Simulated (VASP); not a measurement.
# Te2Mo in VASP: single point with PBEsol

Aim: the single point of Te2Mo with PBEsol.

Program: VASP 6.6.1. These are calculated values, not measurements. Logs are shortened: lines on timing, memory, paths and dates and some standing lists are left out, and cuts for length are marked.

### 1 The cell of the first run

The cell holds a sheet with vacuum, 3 atoms: a = 3.491 Å, b = 3.491 Å, c = 31.040 Å, α = 90.00°, β = 90.00°, γ = 120.00°.

### 2 Single point, PBEsol

INCAR reads:

```
SYSTEM = Te2Mo
  PREC = Accurate
  ENCUT = 400
  EDIFF = 1E-6
  ISMEAR = 0
  SIGMA = 0.03
  LREAL = .False.
  LASPH = .True.
  NELM = 120
  ALGO = Normal
  ISIF = 2
  LWAVE = .False.
  LCHARG = .False.
  LDIPOL = .True.
  IDIPOL = 3
  DIPOL = 0.5 0.5 0.284
  GGA = PS
  NBANDS = 20
  GGA_COMPAT = .False.
  NELMDL = -8
```

KPOINTS reads:

```
Automatic mesh
0
Gamma
  12 12 1
  0 0 0
```

POSCAR reads:

```
Te2Mo
1.0
    3.4910015629      0.0000000000      0.0000000000
   -1.7455007814      3.0232960381      0.0000000000
    0.0000000000      0.0000000000     31.0400000020
Te Mo
2 1
Direct
    0.6666666667      0.3333333333      0.2257304235
    0.6666666667      0.3333333333      0.3419242156
    0.3333333333      0.6666666667      0.2838273196
```

Potentials or basis: VASP PAW PBE potentials, release 64 (Te, Mo_sv).

Started as:

```sh
cat potpaw_PBE.64/Te/POTCAR potpaw_PBE.64/Mo_sv/POTCAR > POTCAR
mpirun -np 1 vasp_std > vasp.out
```

OUTCAR:

```text
SYSTEM = Te2Mo
   PREC = Accurate
   ENCUT = 400
   EDIFF = 1E-6
   ISMEAR = 0
   LREAL = .False.
   LASPH = .True.
   NELM = 120
   ISIF = 2
   GGA = PS
   NELMDL = -8

 ion  position               nearest neighbor table
   1  0.667  0.333  0.226-   3 2.70   3 2.70   3 2.70   2 3.61
   2  0.667  0.333  0.342-   3 2.70   3 2.70   3 2.70   1 3.61
   3  0.333  0.667  0.284-   2 2.70   2 2.70   2 2.70   1 2.70   1 2.70   1 2.70

  LATTYP: Found a hexagonal cell.
 ALAT       =     3.4910015629
 C/A-ratio  =     8.8914311388

  Lattice vectors:

 A1 = (   3.4910015629,   0.0000000000,   0.0000000000)
 A2 = (  -1.7455007814,   3.0232960381,   0.0000000000)
 A3 = (   0.0000000000,   0.0000000000,  31.0400000020)

Analysis of symmetry for initial positions (statically):
=====================================================================
 Subroutine PRICEL returns:
 Original cell was already a primitive cell.

 Routine SETGRP: Setting up the symmetry group for a
 hexagonal supercell.

 Subroutine GETGRP returns: Found 12 space group operations
 (whereof  6 operations were pure point group operations)
 out of a pool of 24 trial point group operations.

The static configuration has the point symmetry C_3v.
 The point group associated with its full space group is D_3h.

Analysis of symmetry for dynamics (positions and initial velocities):
=====================================================================
 Subroutine PRICEL returns:
 Original cell was already a primitive cell.

 Routine SETGRP: Setting up the symmetry group for a
 hexagonal supercell.

 Subroutine GETGRP returns: Found 12 space group operations
 (whereof  6 operations were pure point group operations)
 out of a pool of 24 trial point group operations.

The dynamic configuration has the point symmetry C_3v.
 The point group associated with its full space group is D_3h.

 Subroutine INISYM returns: Found 12 space group operations
 (whereof  6 operations are pure point group operations),
 and found     1 'primitive' translations

----------------------------------------------------------------------------------------

                                     Primitive cell

  volume of cell :     327.6064

  direct lattice vectors                    reciprocal lattice vectors
     3.491001563  0.000000000  0.000000000     0.286450745  0.165382415  0.000000000
    -1.745500781  3.023296038  0.000000000     0.000000000  0.330764830  0.000000000
     0.000000000  0.000000000 31.040000002     0.000000000  0.000000000  0.032216495

[... 85 lines left out ...]
   ISIF   =      2    stress and relaxation
   ISYM   =      2    0-nonsym 1-usesym 2-fastsym
   POTIM  = 0.5000    time-step for ionic-motion
   TEBEG  =    0.0;   TEEND  =   0.0 temperature during run
   PSTRESS=    0.0 pullay stress
   NELECT =      26.0000    total number of electrons
   NUPDOWN=      -1.0000    fix difference up-down
   EMIN   =  10.00;   EMAX   =-10.00  energy-range for DOS
   EFERMI =   0.00;   METHOD = LEGACY
   ISMEAR =     0;   SIGMA  =   0.03  broadening in eV -4-tet -1-fermi 0-gaus
   EFERMI_NEDOS =   21; number of points for ismear=-14 and -15
   IALGO  =     38    algorithm
   IMIX   =      4    mixing-type and parameters
     AMIX     =   0.40;   BMIX     =  1.00
     AMIX_MAG =   1.60;   BMIX_MAG =  1.00
  volume/ion in A,a.u.               =     109.20       736.93
  Fermi-wavevector in a.u.,A,eV,Ry     =   0.703529  1.329476  6.734239  0.494953
  Thomas-Fermi vector in A             =   1.788524
   LORBIT       =      0    0 simple, 1 ext, 2 COOP (PROOUT), +10 PAW based schemes
   GGA     = PS    functional components
   LHFCALC =     F    Hartree Fock is set to
   AEXX    =    0.0000 exact exchange contribution
   IVDW    =     0    specifies the selected vdW correction
   LEPSILON=     F    determine dielectric tensor
   LRPA    =     F    only Hartree local field effects (RPA)
 non-spin polarized calculation
 Gauss-broadening in eV      SIGMA  =   0.03
  energy-cutoff  :      400.00
  volume of cell :      327.61
 maximum number of plane-waves:      5988
 NGX is ok and might be reduce to    24

 dipolmoment           0.000000      0.000000     -0.000005 electrons x Angstroem

 number of electron      26.0000005 magnetization

 dipolmoment           0.000000      0.000000      0.000001 electrons x Angstroem

 Free energy of the ion-electron system (eV)
  ---------------------------------------------------
  ext. energy  EPLUGINS =         0.00000000
  ---------------------------------------------------
  free energy    TOTEN  =       -19.61334799 eV

  energy without entropy =      -19.61334799  energy(sigma->0) =      -19.61334799

 E-fermi :  -1.6796     XC(G=0):  -2.7535

 val. band max:       -2.0132472949   @ k =   0.3333   0.3333   0.0000
 cond. band min:      -0.8112309263   @ k =   0.3333   0.3333   0.0000
 fundamental gap:      1.2020163687
 Fermi energy:        -1.6795818748

 k-point     1 :       0.0000    0.0000    0.0000
  band No.  band energies     occupation
      1     -62.5366      2.00000
      2     -36.7552      2.00000
      3     -36.5999      2.00000
      4     -36.5999      2.00000
      5     -14.7961      2.00000
      6     -13.8220      2.00000
[... 426 lines left out ...]
     19       3.1575      0.00000
     20       5.3495      0.00000

------------------------ aborting loop because EDIFF is reached ----------------------------------------

 vacuum level on the upper side and lower side of the slab       (xc-potential included)        -0.008        -0.008

  FORCE on cell =-STRESS in cart. coord.  units (eV):
  Direction    XX          YY          ZZ          XY          YZ          ZX
  --------------------------------------------------------------------------------------
  -------------------------------------------------------------------------------------
  Total       -0.0382321     -0.0382321      0.0148383     -0.0000000      0.0000000      0.0000000
  in kB       -0.1869761     -0.1869761      0.0725675     -0.0000000      0.0000000      0.0000000
  external PRESSURE =      -0.1004616 kB  Pullay stress =       0.0000000 kB

 VOLUME and BASIS-vectors are now :
 -----------------------------------------------------------------------------
  energy-cutoff  :      400.00
  volume of cell :      327.61
      direct lattice vectors                 reciprocal lattice vectors
     3.491001563  0.000000000  0.000000000     0.286450745  0.165382415  0.000000000
    -1.745500781  3.023296038  0.000000000     0.000000000  0.330764830  0.000000000
     0.000000000  0.000000000 31.040000002     0.000000000  0.000000000  0.032216495

 POSITION                                       TOTAL-FORCE (eV/Angst)
 -----------------------------------------------------------------------------------
      1.74550      1.00777      7.00667         0.000000      0.000000     -0.032692
      1.74550      1.00777     10.61333         0.000000     -0.000000      0.032692
     -0.00000      2.01553      8.81000        -0.000000     -0.000000     -0.000000
 -----------------------------------------------------------------------------------
    total drift:                                0.000000     -0.000000     -0.000063

  FREE ENERGIE OF THE ION-ELECTRON SYSTEM (eV)
  ---------------------------------------------------
  free  energy   TOTEN  =       -19.6133479922 eV

  energy  without entropy=      -19.6133479922  energy(sigma->0) =      -19.61334799

 vacuum level on the upper side and lower side of the slab         2.919         2.919
```

Run time: 3.5 min. Hardware: 1 thread of Intel Xeon 8481C, shared host; peak memory 0.38 GiB.

Results:

| Item | Value |
| --- | --- |
| Free energy | -19.6133 eV |
| Largest force | 0.033 eV/Å |
| Band gap on the k mesh | 1.20 eV |

Forces in eV/Å, atoms in the order of the input:
```
Te   0.000  0.000 -0.033
Te   0.000  0.000  0.033
Mo   0.000  0.000  0.000
```

Levels at points of the mesh, in eV from the valence-band top:
```tsv
k point	band 9	band 10	band 11	band 12	band 13	band 14	band 15	band 16	band 17	band 18
(0.00, 0.00, 0.00)	-1.64	-1.64	-0.83	-0.83	-0.56	3.29	3.29	3.59	3.59	4.32
(0.50, 0.00, 0.00)	-3.38	-2.30	-1.68	-0.78	-0.19	1.54	1.84	3.38	3.84	4.01
```

Caveat: the PAW data sets were made with another functional, which shifts forces and pressure a little; spin-orbit coupling is left out, which moves the levels of the heavy elements.
